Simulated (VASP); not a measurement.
SnCl3, 4 atoms in the cell. The structure is cubic, space group Pm-3m (No. 221). Conventional cell: a = 4.658 Å, b = 4.658 Å, c = 4.658 Å, α = 90.00°, β = 90.00°, γ = 90.00°. Within 4.3 Å of Sn (site symmetry m-3m) lie 12 Cl at 3.29 Å. Cl (site symmetry 4/mmm) has 4 Sn at 3.29 Å and 8 Cl at 3.29 Å within 4.3 Å. 

* Program: VASP 6.6.1
* Task: relaxation of cell and atoms
* Functional: PBE
* Potentials or basis: VASP PAW PBE potentials, release 64 (Sn_d, Cl)
* Cutoff: 600 eV
* k mesh: 10 × 10 × 10
* Occupations: gaussian, width 0.1 eV
* Spin: no spin polarisation
* Dipole correction: no
* Further INCAR settings: ALGO = Normal; EDIFF = 1e-06; IBRION = 2; EDIFFG = -0.01; NSW = 100; ISIF = 3

Potentials or basis: VASP PAW PBE potentials, release 64 (Sn_d, Cl).

Run with:

```sh
$ cat potpaw_PBE.64/Sn_d/POTCAR potpaw_PBE.64/Cl/POTCAR > POTCAR
$ mpirun -np 1 vasp_std > vasp.out
```

Hardware: 1 thread of AMD EPYC 7R43 64-Core Processor (Zen 3) (shared host).

Question: Estimate the wall time of this run.

Answer: It took 4.4 min on 1 thread of AMD EPYC 7R43 64-Core Processor (Zen 3), on a shared host, peak memory 0.3 GiB. Counts: scf iterations 29, k points 56, ion steps 3.
